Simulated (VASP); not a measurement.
# MgO (P6_3/mmc) in VASP: further runs

MgO is run at these levels: LDA; tasks: elastic constants, vibrations by perturbation theory.

Program: VASP 6.6.1. These are calculated values, not measurements. Logs are shortened: lines on timing, memory, paths and dates and some standing lists are left out, and cuts for length are marked.

## (1) The cell of the first run

Symmetry: P6_3/mmc, No. 194, hexagonal system. The conventional cell has a = 3.347 Å, b = 3.347 Å, c = 4.028 Å, α = 90.00°, β = 90.00°, γ = 120.00°. Mg (site symmetry -6m2) has 5 O at 1.93 to 2.01 Å within 2.6 Å. Within 2.6 Å of O (site symmetry -6m2) lie 5 Mg at 1.93 to 2.01 Å.

## (2) Elastic constants, LDA

INCAR

```
SYSTEM = MgO
PREC = Accurate
ENCUT = 600
EDIFF = 1E-8
ISMEAR = 0
SIGMA = 0.01
LREAL = .FALSE.
LASPH = .TRUE.
NELM = 100
ALGO = Normal
ISIF = 3
LWAVE = .FALSE.
LCHARG = .TRUE.
GGA = CA
IBRION = 6
NFREE = 2
POTIM = 0.015
NSW = 1
```

KPOINTS

```
Automatic mesh
0
G
  12 12 6
  0 0 0
```

POSCAR

```
MgO
1.0
    3.3465343572      0.0000000000      0.0000000000
   -1.6732671786      2.8981837680      0.0000000000
    0.0000000000      0.0000000000      4.0279805835
Mg O
2 2
Direct
    0.6666666667      0.3333333333      0.7500000000
    0.3333333333      0.6666666667      0.2500000000
    0.6666666667      0.3333333333      0.2500000000
    0.3333333333      0.6666666667      0.7500000000
```

Potentials or basis: VASP PAW LDA potentials, release 64 (Mg, O).

Started as:

```bash
$ cat potpaw_LDA.64/Mg/POTCAR potpaw_LDA.64/O/POTCAR > POTCAR
$ mpirun -np 1 vasp_std > vasp.out
```

OUTCAR:

```text
SYSTEM = MgO
   PREC = Accurate
   ENCUT = 600
   EDIFF = 1E-8
   ISMEAR = 0
   LREAL = .FALSE.
   LASPH = .TRUE.
   NELM = 100
   ISIF = 3
   GGA = CA
   IBRION = 6
   NFREE = 2
   POTIM = 0.015
   NSW = 1

 ion  position               nearest neighbor table
   1  0.667  0.333  0.750-   4 1.93   4 1.93   4 1.93   3 2.01   3 2.01   2 2.79   2 2.79   2 2.79
                             2 2.79   2 2.79   2 2.79
   2  0.333  0.667  0.250-   3 1.93   3 1.93   3 1.93   4 2.01   4 2.01   1 2.79   1 2.79   1 2.79
                             1 2.79   1 2.79   1 2.79
   3  0.667  0.333  0.250-   2 1.93   2 1.93   2 1.93   1 2.01   1 2.01
   4  0.333  0.667  0.750-   1 1.93   1 1.93   1 1.93   2 2.01   2 2.01

  LATTYP: Found a hexagonal cell.
 ALAT       =     3.3465343572
 C/A-ratio  =     1.2036274407

  Lattice vectors:

 A1 = (   3.3465343572,   0.0000000000,   0.0000000000)
 A2 = (  -1.6732671786,   2.8981837680,   0.0000000000)
 A3 = (   0.0000000000,   0.0000000000,   4.0279805835)

Analysis of symmetry for initial positions (statically):
=====================================================================
 Subroutine PRICEL returns:
 Original cell was already a primitive cell.

 Routine SETGRP: Setting up the symmetry group for a
 hexagonal supercell.

 Subroutine GETGRP returns: Found 24 space group operations
 (whereof 12 operations were pure point group operations)
 out of a pool of 24 trial point group operations.

The static configuration has the point symmetry D_3d.
 The point group associated with its full space group is D_6h.

Analysis of symmetry for dynamics (positions and initial velocities):
=====================================================================
 Subroutine PRICEL returns:
 Original cell was already a primitive cell.

 Routine SETGRP: Setting up the symmetry group for a
 hexagonal supercell.

 Subroutine GETGRP returns: Found 24 space group operations
 (whereof 12 operations were pure point group operations)
 out of a pool of 24 trial point group operations.

The dynamic configuration has the point symmetry D_3d.
 The point group associated with its full space group is D_6h.

 Subroutine INISYM returns: Found 24 space group operations
 (whereof 12 operations are pure point group operations),
 and found     1 'primitive' translations

----------------------------------------------------------------------------------------

                                     Primitive cell

  volume of cell :      39.0669

  direct lattice vectors                    reciprocal lattice vectors
     3.346534357  0.000000000  0.000000000     0.298816595  0.172521841  0.000000000
    -1.673267179  2.898183768  0.000000000     0.000000000  0.345043683  0.000000000
     0.000000000  0.000000000  4.027980583     0.000000000  0.000000000  0.248263362

  length of vectors
     3.346534357  3.346534357  4.027980583     0.345043683  0.345043683  0.248263362

  position of ions in fractional coordinates (direct lattice)
     0.666666667  0.333333333  0.750000000
     0.333333333  0.666666667  0.250000000
     0.666666667  0.333333333  0.250000000
     0.333333333  0.666666667  0.750000000

  ion indices of the primitive-cell ions
   primitive index   ion index
                 1           1
                 2           2
                 3           3
                 4           4

----------------------------------------------------------------------------------------

 KPOINTS: Automatic mesh

Automatic generation of k-mesh.
 Grid dimensions read from file:
[... 124 lines left out ...]
  in kB      131.9628158    131.9628158    130.4304088      0.0000000      0.0000000     -0.0000000
  external PRESSURE =     131.4520135 kB  Pullay stress =       0.0000000 kB
[... 95 lines left out ...]
  FREE ENERGIE OF THE ION-ELECTRON SYSTEM (eV)
  ---------------------------------------------------
  free  energy   TOTEN  =       -26.3521756873 eV

  energy  without entropy=      -26.3521756873  energy(sigma->0) =      -26.35217569

[... ionic steps 4 to 18 ...]

--------------------------------------- Ionic step       19  -------------------------------------------

 number of electron      16.0000002 magnetization

------------------------ aborting loop because EDIFF is reached ----------------------------------------
[... 71 lines left out ...]
--------------------------------------- Ionic step       21  -------------------------------------------

 number of electron      16.0000002 magnetization

 Free energy of the ion-electron system (eV)
  ---------------------------------------------------
  ext. energy  EPLUGINS =         0.00000000
  ---------------------------------------------------
  free energy    TOTEN  =       -26.40942268 eV

  energy without entropy =      -26.40942268  energy(sigma->0) =      -26.40942268

 E-fermi :   2.6666     XC(G=0): -11.1490

 val. band max:        2.5324390209   @ k =   0.0000   0.0000   0.0000
 cond. band min:       6.4852017522   @ k =   0.0000   0.0000   0.0000
 fundamental gap:      3.9527627313
 Fermi energy:         2.6665899762

 k-point     1 :       0.0000    0.0000    0.0000
  band No.  band energies     occupation
      1     -14.7106      2.00000
      2     -12.9049      2.00000
      3      -1.6392      2.00000
      4       0.5263      2.00000
      5       0.5263      2.00000
      6       1.5391      2.00000
      7       1.5391      2.00000
      8       2.5324      2.00000
      9       6.4852      0.00000
     10      12.7432      0.00000
     11      15.5150      0.00000
     12      15.6329      0.00000
[... 331 lines left out ...]
 k-point    24 :       0.3333    0.0000    0.1667
  band No.  band energies     occupation
      1     -14.0266      2.00000
      2     -13.1083      2.00000
      3      -1.4606      2.00000
      4      -0.5011      2.00000
      5       0.0881      2.00000
      6       0.3043      2.00000
      7       1.6987      2.00000
      8       1.8201      2.00000
      9       9.2184      0.00000
     10      11.9938      0.00000
     11      13.7695      0.00000
     12      15.6963      0.00000

 [... further k-points ...]

------------------------ aborting loop because EDIFF is reached ----------------------------------------

  FORCE on cell =-STRESS in cart. coord.  units (eV):
  Direction    XX          YY          ZZ          XY          YZ          ZX
  --------------------------------------------------------------------------------------
  -------------------------------------------------------------------------------------
  Total        3.2183450      3.2183450      3.1934484      0.0000000      0.0000000      0.0000000
  in kB      131.9880489    131.9880489    130.9670081      0.0000000      0.0000000      0.0000000
  external PRESSURE =     131.6477019 kB  Pullay stress =       0.0000000 kB
[... 19 lines left out ...]
  FREE ENERGIE OF THE ION-ELECTRON SYSTEM (eV)
  ---------------------------------------------------
  free  energy   TOTEN  =       -26.4094226810 eV

  energy  without entropy=      -26.4094226810  energy(sigma->0) =      -26.40942268

 INTERNAL STRAIN TENSORS FROM STRAINED CELLS
 ============================================

 INTERNAL STRAIN TENSOR FOR ION    1 for displacements in x,y,z  (eV/Angst):
          X           Y           Z          XY          YZ          ZX
  --------------------------------------------------------------------------------
  x     0.00000     0.00000     0.00000    12.66089    -0.00000     0.00000
  y    12.70636   -12.75385    -0.00000     0.00002     0.00000    -0.00005
  z    -0.00000     0.00000    -0.00000     0.00000     0.01272     0.00000

 INTERNAL STRAIN TENSORS FROM DISPLACED ATOMS
 ============================================

 INTERNAL STRAIN TENSOR FOR ION    1 for displacements in x,y,z  (eV/Angst):
          X           Y           Z          XY          YZ          ZX
  --------------------------------------------------------------------------------
  x     0.00000     0.00000     0.00000    12.68949     0.00000     0.00000
  y    12.68949   -12.68949     0.00000     0.00000     0.00000     0.00000
  z     0.00000    -0.00000     0.00000     0.00000    -0.00000    -0.00000

 INTERNAL STRAIN TENSOR FOR ION    4 for displacements in x,y,z  (eV/Angst):
          X           Y           Z          XY          YZ          ZX
  --------------------------------------------------------------------------------
  x     0.00000     0.00000     0.00000   -13.75051     0.00000     0.00000
  y   -13.75051    13.75051    -0.00000     0.00000     0.00000     0.00000
  z    -0.00000     0.00000     0.00000     0.00000     0.00000     0.00000

 Eigenvectors and eigenvalues of the dynamical matrix
 ----------------------------------------------------

   1 f  =   18.964602 THz   119.158106 2PiTHz  632.591017 cm-1    78.431255 meV
             X         Y         Z           dx          dy          dz
      1.673267  0.966061  3.020985    -0.000000   -0.000000   -0.246243
     -0.000000  1.932123  1.006995     0.000000    0.000000    0.246243
      1.673267  0.966061  1.006995    -0.000000   -0.000000    0.662846
     -0.000000  1.932123  3.020985     0.000000    0.000000   -0.662846
[... 71 lines left out ...]
  12 f/i=    0.000273 THz     0.001715 2PiTHz    0.009102 cm-1     0.001129 meV
             X         Y         Z           dx          dy          dz
      1.673267  0.966061  3.020985    -0.000000    0.000000   -0.549094
     -0.000000  1.932123  1.006995    -0.000000    0.000000   -0.549094
      1.673267  0.966061  1.006995    -0.000000    0.000000   -0.445529
     -0.000000  1.932123  3.020985    -0.000000    0.000000   -0.445529

--------------------------------------------------------------------------------------------------------

 ELASTIC MODULI CONTR FROM IONIC RELAXATION (kBar)
 Direction    XX          YY          ZZ          XY          YZ          ZX
 --------------------------------------------------------------------------------
 XX       -1079.1565   1079.1565     -0.0000      0.0000      0.0000      0.0000
 YY        1079.1565  -1079.1565      0.0000     -0.0000     -0.0000     -0.0000
 ZZ          -0.0000      0.0000     -0.0000      0.0000     -0.0000     -0.0000
 XY           0.0000     -0.0000      0.0000  -1079.1565      0.0000      0.0000
 YZ           0.0000     -0.0000     -0.0000      0.0000     -0.0000     -0.0000
 ZX           0.0000     -0.0000     -0.0000      0.0000     -0.0000     -0.0000
 --------------------------------------------------------------------------------

 TOTAL ELASTIC MODULI (kBar)
 Direction    XX          YY          ZZ          XY          YZ          ZX
 --------------------------------------------------------------------------------
 XX        2534.3134   2217.3426    867.1566      0.0000      0.0000      0.0000
 YY        2217.3426   2534.3134    867.1566     -0.0000     -0.0000     -0.0000
 ZZ         867.1566    867.1566   4095.4699      0.0000      0.0000     -0.0000
 XY           0.0000     -0.0000      0.0000    158.4854      0.0000      0.0000
 YZ           0.0000     -0.0000      0.0000      0.0000   1298.7938     -0.0000
 ZX           0.0000      0.0000      0.0000      0.0000     -0.0000   1298.7938
 --------------------------------------------------------------------------------
```

It took 13 min on 1 thread of Intel Xeon 6975P-C (Granite Rapids), shared host; peak memory 0.4 GiB.

Results:

* Voigt bulk modulus: 203 GPa
* Highest phonon frequency at Γ, LO-TO splitting left out: 633 cm⁻¹

Phonon frequencies in cm⁻¹ (negative: imaginary):
```csv
q point,frequencies
"(0.000, 0.000, 0.000)",0 0 0 309 309 456 480 605 605 620 620 633
```

Elastic tensor in Voigt notation (GPa, in the Cartesian axes of the cell as first typed):
```
267 235 100   0   0   0
235 267 100   0   0   0
100 100 423   0   0   0
  0   0   0 130   0   0
  0   0   0   0 130   0
  0   0   0   0   0  16
```

Clamped-ion elastic tensor (GPa):
```
374 127 100   0   0   0
127 374 100   0   0   0
100 100 423   0   0   0
  0   0   0 130   0   0
  0   0   0   0 130   0
  0   0   0   0   0 124
```

Pressure term: the cell is under a pressure of 13.1 GPa, the mean of the first three numbers on OUTCAR's first "in kB" line. With IBRION = 6, VASP's tables follow a convention in which the nine constants of the upper-left block (C11, C12, …, C33) lack the cell's pressure, while stability, moduli and sound speeds follow from the slopes of stress against strain, which include it. So 13.1 GPa was added to those nine, and the others, such as C44, are unchanged. That makes C11 267 GPa in place of 253, and the Voigt bulk modulus 203 GPa in place of 190. The table in the OUTCAR excerpt is as VASP printed it.

Caveat: the cell is under stress, which shifts elastic constants.

## (3) Vibrations by perturbation theory, LDA

INCAR

```
SYSTEM = MgO
PREC = Accurate
ENCUT = 520
EDIFF = 1E-8
ISMEAR = 0
SIGMA = 0.01
LREAL = .FALSE.
LASPH = .TRUE.
NELM = 80
ALGO = Normal
ISIF = 2
LWAVE = .FALSE.
LCHARG = .TRUE.
GGA = CA
NBANDS = 16
IBRION = 8
NSW = 1
LEPSILON = .TRUE.
```

KPOINTS is that of step 2.

POSCAR is that of step 2.

Potentials or basis: VASP PAW LDA potentials, release 64 (Mg, O).

Started as:

```bash
$ cat potpaw_LDA.64/Mg/POTCAR potpaw_LDA.64/O/POTCAR > POTCAR
$ mpirun -np 1 vasp_std > vasp.out
```

OUTCAR:

```text
SYSTEM = MgO
   PREC = Accurate
   ENCUT = 520
   EDIFF = 1E-8
   ISMEAR = 0
   LREAL = .FALSE.
   LASPH = .TRUE.
   NELM = 80
   ISIF = 2
   GGA = CA
   IBRION = 8
   NSW = 1
   LEPSILON = .TRUE.

 ion  position               nearest neighbor table
   1  0.667  0.333  0.750-   4 1.93   4 1.93   4 1.93   3 2.01   3 2.01   2 2.79   2 2.79   2 2.79
                             2 2.79   2 2.79   2 2.79
   2  0.333  0.667  0.250-   3 1.93   3 1.93   3 1.93   4 2.01   4 2.01   1 2.79   1 2.79   1 2.79
                             1 2.79   1 2.79   1 2.79
   3  0.667  0.333  0.250-   2 1.93   2 1.93   2 1.93   1 2.01   1 2.01
   4  0.333  0.667  0.750-   1 1.93   1 1.93   1 1.93   2 2.01   2 2.01

  LATTYP: Found a hexagonal cell.
 ALAT       =     3.3465343572
 C/A-ratio  =     1.2036274407

  Lattice vectors:

[... 796 lines left out ...]
  4X    11.329710    0.000000    0.000000    1.658415    0.000000    0.000000    2.201282    0.000000    0.000000  -15.189407    0.000000    0.000000
  4Y     0.000000   11.329710    0.000000   -0.000000    1.658415    0.000000    0.000000    2.201282    0.000000    0.000000  -15.189407    0.000000
  4Z     0.000000   -0.000000    1.813550    0.000000    0.000000    6.343371   -0.000000    0.000000    7.012577   -0.000000   -0.000000  -15.169498

 Eigenvectors and eigenvalues of the dynamical matrix
 ----------------------------------------------------

   1 f  =   18.966097 THz   119.167500 2PiTHz  632.640889 cm-1    78.437438 meV
             X         Y         Z           dx          dy          dz
      1.673267  0.966061  3.020985     0.000000    0.000000    0.245721
     -0.000000  1.932123  1.006995    -0.000000   -0.000000   -0.245721
      1.673267  0.966061  1.006995     0.000000    0.000000   -0.663039
     -0.000000  1.932123  3.020985    -0.000000   -0.000000    0.663039
[... 71 lines left out ...]
  12 f/i=    0.006831 THz     0.042921 2PiTHz    0.227860 cm-1     0.028251 meV
             X         Y         Z           dx          dy          dz
      1.673267  0.966061  3.020985    -0.427796    0.344511   -0.000000
     -0.000000  1.932123  1.006995    -0.427796    0.344511   -0.000000
      1.673267  0.966061  1.006995    -0.346828    0.279307   -0.000000
     -0.000000  1.932123  3.020985    -0.346828    0.279307   -0.000000

--------------------------------------------------------------------------------------------------------

 MACROSCOPIC STATIC DIELECTRIC TENSOR IONIC CONTRIBUTION
 ------------------------------------------------------
           2.153281     0.000000    -0.000000
           0.000000     2.153281    -0.000000
          -0.000000    -0.000000     4.316901
 ------------------------------------------------------

 ELASTIC MODULI CONTR FROM IONIC RELAXATION (kBar)
 Direction    XX          YY          ZZ          XY          YZ          ZX
 --------------------------------------------------------------------------------
 XX       -1058.2358   1058.2358      0.0000     -0.0000     -0.0000      0.0000
 YY        1058.2358  -1058.2358     -0.0000      0.0000      0.0000     -0.0000
 ZZ           0.0000     -0.0000     -0.0000      0.0000      0.0000     -0.0000
 XY          -0.0000      0.0000      0.0000  -1058.2358     -0.0000     -0.0000
 YZ          -0.0000      0.0000      0.0000     -0.0000     -0.0000      0.0000
 ZX           0.0000     -0.0000     -0.0000     -0.0000      0.0000     -0.0000
 --------------------------------------------------------------------------------

 PIEZOELECTRIC TENSOR IONIC CONTR  for field in x, y, z        (C/m^2)
          XX          YY          ZZ          XY          YZ          ZX
  --------------------------------------------------------------------------------
  x    -0.00000     0.00000    -0.00000    -0.00000     0.00000     0.00000
  y    -0.00000     0.00000    -0.00000     0.00000     0.00000    -0.00000
  z    -0.00000     0.00000     0.00000    -0.00000    -0.00000     0.00000
```

OSZICAR:

```text
N       E                     dE             d eps       ncg     rms          rms(c)
DAV:   1     0.525913926062E+02    0.52591E+02   -0.77761E+03  2448   0.903E+02
DAV:   2    -0.275965039034E+02   -0.80188E+02   -0.74186E+02  3400   0.201E+02
[... 160 lines left out ...]
RMM:   5    -0.369088018952E+00   -0.36090E-04   -0.14653E-05  5406   0.257E-02    0.138E-03
RMM:   6    -0.369118993157E+00   -0.30974E-04    0.37539E-06  5245   0.277E-03    0.573E-04
RMM:   7    -0.369117300349E+00    0.16928E-05    0.14338E-06  5570   0.573E-04    0.876E-05
RMM:   8    -0.369117503264E+00   -0.20292E-06    0.14503E-07  5412   0.645E-05    0.236E-05
RMM:   9    -0.369117536832E+00   -0.33568E-07   -0.93881E-08  5666   0.346E-05    0.510E-06
RMM:  10    -0.369117530415E+00    0.64168E-08   -0.60103E-08  5453   0.427E-06    0.222E-06
 Linear response finished
```

It took 13 min on 1 thread of Intel Xeon 8259CL, shared host; peak memory 0.52 GiB.

Results:

```
Electronic dielectric tensor (diagonal)                 : 2.89, 2.89, 2.88
Born charges (mean of the diagonal)                     : Mg +1.81; O -1.81 e
Highest phonon frequency at Γ, LO-TO splitting left out : 633 cm⁻¹
```

Phonon frequencies in cm⁻¹ (negative: imaginary):
| q point | frequencies |
| --- | --- |
| (0.000, 0.000, 0.000) | 0 0 0 309 309 456 480 605 605 620 620 633 |

Electronic dielectric tensor:
```
2.89 0.00 0.00
0.00 2.89 0.00
0.00 0.00 2.88
```

Born effective charge tensors (e):
atom 1, Mg
```
1.74 0.00 0.00
0.00 1.74 0.00
0.00 0.00 1.95
```
atom 2, Mg
```
1.74 0.00 0.00
0.00 1.74 0.00
0.00 0.00 1.95
```
atom 3, O
```
-1.74  0.00  0.00
 0.00 -1.74  0.00
 0.00  0.00 -1.95
```
atom 4, O
```
-1.74  0.00  0.00
 0.00 -1.74  0.00
 0.00  0.00 -1.95
```

Caveat: the cell stands under pressure or tension, which shifts response properties.

[end of part 1 of 3]
